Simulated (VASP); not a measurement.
# Mg4Ge3N (P6_3/mmc) in VASP: a series of runs

Runs on Mg4Ge3N. Level: PBE. Tasks: relaxation of cell and atoms, single point.

Everything below comes from runs of VASP 6.6.1. Logs are shortened: lines on timing, memory, paths and dates and some standing lists are left out, and cuts for length are marked.

**1. The cell of the first run**

The structure is hexagonal, space group P6_3/mmc (No. 194). Conventional cell: a = 3.700 Å, b = 3.700 Å, c = 21.900 Å, α = 90.00°, β = 90.00°, γ = 120.00°. Within 3.2 Å of Mg (site symmetry 3m) lie 1 Mg at 2.41 Å and 3 N at 2.45 Å and 3 Ge at 2.57 Å. Within 3.4 Å of Mg (site symmetry 3m) lie 6 Ge at 2.57 Å. Within 3.4 Å of Ge (site symmetry 3m) lie 6 Mg at 2.57 Å and 3 N at 3.39 Å. Within 3.4 Å of Ge (site symmetry -3m) lie 6 Mg at 2.57 Å. Within 3.2 Å of N (site symmetry -6m2) lie 6 Mg at 2.45 Å.

**2. Relaxation of cell and atoms, PBE**

INCAR

```
PREC = Accurate
ENCUT = 600
EDIFF = 1E-6
ISMEAR = 0
SIGMA = 0.2
LREAL = Auto
LASPH = T
NELM = 60
ALGO = Normal
ISIF = 3
LWAVE = F
LCHARG = F
GGA = PE
IBRION = 2
NSW = 36
EDIFFG = -0.08
```

KPOINTS

```
regular mesh
0
Gamma
  5 5 1
```

POSCAR

```
Mg4Ge3N
1.0
    3.7000000000      0.0000000000      0.0000000000
   -1.8500000000      3.2042939900      0.0000000000
    0.0000000000      0.0000000000     21.9000000000
Mg Ge N
8 6 2
Direct
    0.0000000000      0.0000000000      0.8050000000
    0.0000000000      0.0000000000      0.6950000000
    0.6666666700      0.3333333300      0.9350000000
    0.3333333300      0.6666666700      0.0650000000
    0.0000000000      0.0000000000      0.3050000000
    0.0000000000      0.0000000000      0.1950000000
    0.6666666700      0.3333333300      0.5650000000
    0.3333333300      0.6666666700      0.4350000000
    0.3333333300      0.6666666700      0.6300000000
    0.3333333300      0.6666666700      0.8700000000
    0.0000000000      0.0000000000      0.0000000000
    0.6666666700      0.3333333300      0.1300000000
    0.6666666700      0.3333333300      0.3700000000
    0.0000000000      0.0000000000      0.5000000000
    0.6666666700      0.3333333300      0.7500000000
    0.3333333300      0.6666666700      0.2500000000
```

Potentials or basis: VASP PAW PBE potentials, release 64 (Mg, Ge_d, N).

Launch:

```console
$ cat potpaw_PBE.64/Mg/POTCAR potpaw_PBE.64/Ge_d/POTCAR potpaw_PBE.64/N/POTCAR > POTCAR
$ mpirun -np 1 vasp_std > vasp.out
```

OUTCAR:

```text
PREC = Accurate
   ENCUT = 600
   EDIFF = 1E-6
   ISMEAR = 0
   LREAL = Auto
   LASPH = T
   NELM = 60
   ISIF = 3
   GGA = PE
   IBRION = 2
   NSW = 36
   EDIFFG = -0.08

 ion  position               nearest neighbor table
   1  0.000  0.000  0.805-   2 2.41  15 2.45  15 2.45  15 2.45  10 2.57  10 2.57  10 2.57   3 3.56
                             3 3.56   3 3.56
   2  0.000  0.000  0.695-   1 2.41  15 2.45  15 2.45  15 2.45   9 2.57   9 2.57   9 2.57   7 3.56
                             7 3.56   7 3.56
   3  0.667  0.333  0.935-  10 2.57  11 2.57  10 2.57  11 2.57  11 2.57  10 2.57   4 3.56   4 3.56
                             1 3.56   1 3.56   1 3.56   4 3.56
   4  0.333  0.667  0.065-  12 2.57  11 2.57  12 2.57  11 2.57  11 2.57  12 2.57   3 3.56   3 3.56
                             6 3.56   6 3.56   6 3.56   3 3.56
   5  0.000  0.000  0.305-   6 2.41  16 2.45  16 2.45  16 2.45  13 2.57  13 2.57  13 2.57   8 3.56
                             8 3.56   8 3.56
   6  0.000  0.000  0.195-   5 2.41  16 2.45  16 2.45  16 2.45  12 2.57  12 2.57  12 2.57   4 3.56
                             4 3.56   4 3.56
   7  0.667  0.333  0.565-   9 2.57  14 2.57   9 2.57  14 2.57  14 2.57   9 2.57   8 3.56   8 3.56
                             2 3.56   2 3.56   2 3.56   8 3.56
   8  0.333  0.667  0.435-  13 2.57  14 2.57  13 2.57  14 2.57  14 2.57  13 2.57   7 3.56   7 3.56
                             5 3.56   5 3.56   5 3.56   7 3.56
   9  0.333  0.667  0.630-   7 2.57   2 2.57   7 2.57   2 2.57   2 2.57   7 2.57
  10  0.333  0.667  0.870-   3 2.57   1 2.57   3 2.57   1 2.57   1 2.57   3 2.57
  11  0.000  0.000  0.000-   3 2.57   4 2.57   4 2.57   3 2.57   3 2.57   4 2.57
  12  0.667  0.333  0.130-   4 2.57   6 2.57   4 2.57   6 2.57   6 2.57   4 2.57
  13  0.667  0.333  0.370-   8 2.57   5 2.57   8 2.57   5 2.57   5 2.57   8 2.57
  14  0.000  0.000  0.500-   7 2.57   8 2.57   8 2.57   7 2.57   7 2.57   8 2.57
  15  0.667  0.333  0.750-   1 2.45   2 2.45   1 2.45   2 2.45   1 2.45   2 2.45
  16  0.333  0.667  0.250-   5 2.45   6 2.45   5 2.45   6 2.45   5 2.45   6 2.45

  LATTYP: Found a hexagonal cell.
 ALAT       =     3.7000000000
 C/A-ratio  =     5.9189189189

  Lattice vectors:

 A1 = (   3.7000000000,   0.0000000000,   0.0000000000)
 A2 = (  -1.8500000000,   3.2042939900,   0.0000000000)
 A3 = (   0.0000000000,   0.0000000000,  21.9000000000)

Analysis of symmetry for initial positions (statically):
=====================================================================
 Subroutine PRICEL returns:
 Original cell was already a primitive cell.

 Routine SETGRP: Setting up the symmetry group for a
 hexagonal supercell.

 Subroutine GETGRP returns: Found 24 space group operations
 (whereof 12 operations were pure point group operations)
 out of a pool of 24 trial point group operations.

The static configuration has the point symmetry D_3d.
 The point group associated with its full space group is D_6h.

Analysis of symmetry for dynamics (positions and initial velocities):
=====================================================================
 Subroutine PRICEL returns:
 Original cell was already a primitive cell.

 Routine SETGRP: Setting up the symmetry group for a
 hexagonal supercell.

 Subroutine GETGRP returns: Found 24 space group operations
 (whereof 12 operations were pure point group operations)
 out of a pool of 24 trial point group operations.

The dynamic configuration has the point symmetry D_3d.
 The point group associated with its full space group is D_6h.

 Subroutine INISYM returns: Found 24 space group operations
 (whereof 12 operations are pure point group operations),
 and found     1 'primitive' translations

----------------------------------------------------------------------------------------

                                     Primitive cell

  volume of cell :     259.6439

  direct lattice vectors                    reciprocal lattice vectors
     3.700000000  0.000000000  0.000000000     0.270270270  0.156040613  0.000000000
    -1.850000000  3.204293990  0.000000000     0.000000000  0.312081227  0.000000000
     0.000000000  0.000000000 21.900000000     0.000000000  0.000000000  0.045662100

  length of vectors
     3.700000000  3.699999997 21.900000000     0.312081227  0.312081227  0.045662100

  position of ions in fractional coordinates (direct lattice)
     0.000000000  0.000000000  0.805000000
     0.000000000  0.000000000  0.695000000
     0.666666670  0.333333330  0.935000000
     0.333333330  0.666666670  0.065000000
     0.000000000  0.000000000  0.305000000
     0.000000000  0.000000000  0.195000000
[... 8 lines left out ...]
     0.666666670  0.333333330  0.750000000
     0.333333330  0.666666670  0.250000000

  ion indices of the primitive-cell ions
   primitive index   ion index
                 1           1
                 2           2
                 3           3
                 4           4
                 5           5
                 6           6
[... 8 lines left out ...]
                15          15
                16          16

----------------------------------------------------------------------------------------

 KPOINTS: regular mesh

Automatic generation of k-mesh.
 Grid dimensions read from file:
 generate k-points for:    5    5    1

 Generating k-lattice:

  Cartesian coordinates                     Fractional coordinates (reciprocal lattice)
     0.054054054  0.031208123  0.000000000     0.200000000  0.000000000  0.000000000
     0.000000000  0.062416245  0.000000000     0.000000000  0.200000000  0.000000000
     0.000000000  0.000000000  0.045662100     0.000000000  0.000000000  1.000000000

  Length of vectors
     0.062416245  0.062416245  0.045662100

  Shift w.r.t. Gamma in fractional coordinates (k-lattice)
     0.000000000  0.000000000  0.000000000

 Subroutine IBZKPT returns following result:
 ===========================================

 Found      5 irreducible k-points:

 Following reciprocal coordinates:
            Coordinates               Weight
  0.000000  0.000000  0.000000      1.000000
  0.200000  0.000000  0.000000      6.000000
  0.400000 -0.000000  0.000000      6.000000
  0.200000  0.200000  0.000000      6.000000
  0.400000  0.200000  0.000000      6.000000
   k-points           NKPTS =      5   k-points in BZ     NKDIM =      5   number of bands    NBANDS=     66
   number of dos      NEDOS =    301   number of ions     NIONS =     16
   total plane-waves  NPLWV = 162000
   dimension x,y,z NGX =    30 NGY =   30 NGZ =  180
   dimension x,y,z NGXF=    60 NGYF=   60 NGZF=  360
   ions per type =               8   6   2
   NGX,Y,Z   is equivalent  to a cutoff of  13.48, 13.48, 13.66 a.u.
   NGXF,Y,Z  is equivalent  to a cutoff of  26.96, 26.96, 27.33 a.u.
 SYSTEM =  unknown system
   PREC   = accura    normal or accurate (medium, high low for compatibility)
   ISTART =      0    job   : 0-new  1-cont  2-samecut
   ICHARG =      2    charge: 1-file 2-atom 10-const
   ISPIN  =      1    spin polarized calculation?
   LNONCOLLINEAR =      F non collinear calculations
   LSORBIT =      F    spin-orbit coupling
   LASPH  =      T    aspherical Exc in radial PAW
   ENCUT  =  600.0 eV  44.10 Ry    6.64 a.u.   7.39  7.39 43.74*2*pi/ulx,y,z
   NELM   =     60;   NELMIN=  2; NELMDL= -5     # of ELM steps
   EDIFF  = 0.1E-05   stopping-criterion for ELM
   LREAL  =      T    real-space projection
   EDIFFG = -.8E-01   stopping-criterion for IOM
   NSW    =     36    number of steps for IOM
   IBRION =      2    ionic relax: 0-MD 1-quasi-New 2-CG
   NFREE  =      1    steps in history (QN), initial steepest desc. (CG)
   ISIF   =      3    stress and relaxation
   ISYM   =      2    0-nonsym 1-usesym 2-fastsym
   POTIM  = 0.5000    time-step for ionic-motion
   TEBEG  =    0.0;   TEEND  =   0.0 temperature during run
   PSTRESS=    0.0 pullay stress
   NELECT =     110.0000    total number of electrons
   NUPDOWN=      -1.0000    fix difference up-down
   EMIN   =  10.00;   EMAX   =-10.00  energy-range for DOS
   EFERMI =   0.00;   METHOD = LEGACY
   ISMEAR =     0;   SIGMA  =   0.20  broadening in eV -4-tet -1-fermi 0-gaus
   EFERMI_NEDOS =   21; number of points for ismear=-14 and -15
   IALGO  =     38    algorithm
   IMIX   =      4    mixing-type and parameters
     AMIX     =   0.40;   BMIX     =  1.00
     AMIX_MAG =   1.60;   BMIX_MAG =  1.00
  volume/ion in A,a.u.               =      16.23       109.51
  Fermi-wavevector in a.u.,A,eV,Ry     =   1.229550  2.323513 20.569208  1.511794
  Thomas-Fermi vector in A             =   2.364433
   LORBIT       =      0    0 simple, 1 ext, 2 COOP (PROOUT), +10 PAW based schemes
   GGA     = PE    functional components
   LHFCALC =     F    Hartree Fock is set to
   AEXX    =    0.0000 exact exchange contribution
   IVDW    =     0    specifies the selected vdW correction
   LEPSILON=     F    determine dielectric tensor
   LRPA    =     F    only Hartree local field effects (RPA)
 conjugate gradient relaxation of ions
 non-spin polarized calculation
 Gauss-broadening in eV      SIGMA  =   0.20
  energy-cutoff  :      600.00
  volume of cell :      259.64
 maximum number of plane-waves:      8745
 NGX is ok and might be reduce to    30

--------------------------------------- Ionic step        1  -------------------------------------------

 number of electron     109.9999992 magnetization

 Free energy of the ion-electron system (eV)
  ---------------------------------------------------
  ext. energy  EPLUGINS =         0.00000000
  ---------------------------------------------------
  free energy    TOTEN  =       -48.64000922 eV

  energy without entropy =      -48.51050471  energy(sigma->0) =      -48.57525697

------------------------ aborting loop because EDIFF is reached ----------------------------------------

  FORCE on cell =-STRESS in cart. coord.  units (eV):
  Direction    XX          YY          ZZ          XY          YZ          ZX
  --------------------------------------------------------------------------------------
  -------------------------------------------------------------------------------------
  Total       15.7319158     15.7319157     28.9828959      0.0000000      0.0000000      0.0000000
  in kB       97.0764756     97.0764754    178.8439135      0.0000000      0.0000000      0.0000000
  external PRESSURE =     124.3322882 kB  Pullay stress =       0.0000000 kB
[... 838 lines left out ...]
     65       7.0452      0.00000
     66       7.1721      0.00000

[... ionic steps 4 to 18 ...]

--------------------------------------- Ionic step       19  -------------------------------------------

 number of electron     110.0000129 magnetization

------------------------ aborting loop because EDIFF is reached ----------------------------------------
[... 95 lines left out ...]
--------------------------------------- Ionic step       21  -------------------------------------------

 number of electron     109.9999997 magnetization

 Free energy of the ion-electron system (eV)
  ---------------------------------------------------
  ext. energy  EPLUGINS =         0.00000000
  ---------------------------------------------------
  free energy    TOTEN  =       -57.94204794 eV

  energy without entropy =      -57.76987729  energy(sigma->0) =      -57.85596262

 E-fermi :   4.4050     XC(G=0): -10.1262

 val. band max:        4.3805575844   @ k =   0.4000   0.2000   0.0000
 cond. band min:       4.4225715077   @ k =   0.4000   0.2000   0.0000
 fundamental gap:      0.0420139233
 Fermi energy:         4.4049988322
[... 386 lines left out ...]
  FREE ENERGIE OF THE ION-ELECTRON SYSTEM (eV)
  ---------------------------------------------------
  free  energy   TOTEN  =       -57.9420479415 eV

  energy  without entropy=      -57.7698772905  energy(sigma->0) =      -57.85596262

 reached required accuracy - stopping structural energy minimisation
```

Wall time 59 min (1 thread of Intel Xeon Platinum 8259CL at 2.50GHz (Skylake/Cascade Lake), shared host); peak memory 0.49 GiB.

What came out:

```yaml
Free_energy: -57.9420 eV
Relaxed_volume: 17.21 Å³/atom
Relaxed_cell: a = 3.194 Å, b = 3.194 Å, c = 31.160 Å, α = 90.00°, β = 90.00°, γ = 120.00°
Space_group_after_relaxing_to_0.1_Å: P6_3/mmc (No. 194)
Pressure_after_relaxing: 0.1 GPa
Largest_force_after_relaxing: 0.076 eV/Å
Band_gap_on_the_k_mesh: zero (bands 55 and 56 overlap by 4.81 eV)
```

Forces in eV/Å, atoms in the order of the input:
```
Mg   0.000  0.000  0.076
Mg   0.000  0.000 -0.076
Mg   0.000  0.000  0.008
Mg   0.000  0.000 -0.008
Mg   0.000  0.000  0.076
Mg   0.000  0.000 -0.076
Mg   0.000  0.000 -0.008
Mg   0.000  0.000  0.008
Ge   0.000  0.000 -0.010
Ge   0.000  0.000  0.010
Ge   0.000  0.000  0.000
Ge   0.000  0.000 -0.010
Ge   0.000  0.000  0.010
Ge   0.000  0.000  0.000
N    0.000  0.000  0.000
N    0.000  0.000  0.000
```

Final structure:
```
Mg Ge N
1.0
     3.19409    0.00000    0.00000
    -1.59704    2.76616    0.00000
     0.00000    0.00000   31.16011
Mg Ge N
8 6 2
Direct
  0.00000 0.00000 0.78890
  0.00000 0.00000 0.71110
  0.66667 0.33333 0.93072
  0.33333 0.66667 0.06928
  0.00000 0.00000 0.28890
  0.00000 0.00000 0.21110
  0.66667 0.33333 0.56928
  0.33333 0.66667 0.43072
  0.33333 0.66667 0.63720
  0.33333 0.66667 0.86280
  0.00000 0.00000 0.00000
  0.66667 0.33333 0.13720
  0.66667 0.33333 0.36280
  0.00000 0.00000 0.50000
  0.66667 0.33333 0.75000
  0.33333 0.66667 0.25000
```

Caveat: the k points lie up to 0.45 Å⁻¹ apart in the final cell, too coarse for converged energies and pressures of a metal; a cell axis changed by over 15 % at a fixed basis, so the end point is rough; the relaxation stopped at a loose force limit of 0.08 eV/Å, so its end isn't a converged minimum.

(Part 1 of 2 ends here.)

The gap in the log of VASP goes by the Fermi energy; the results here count the filled bands.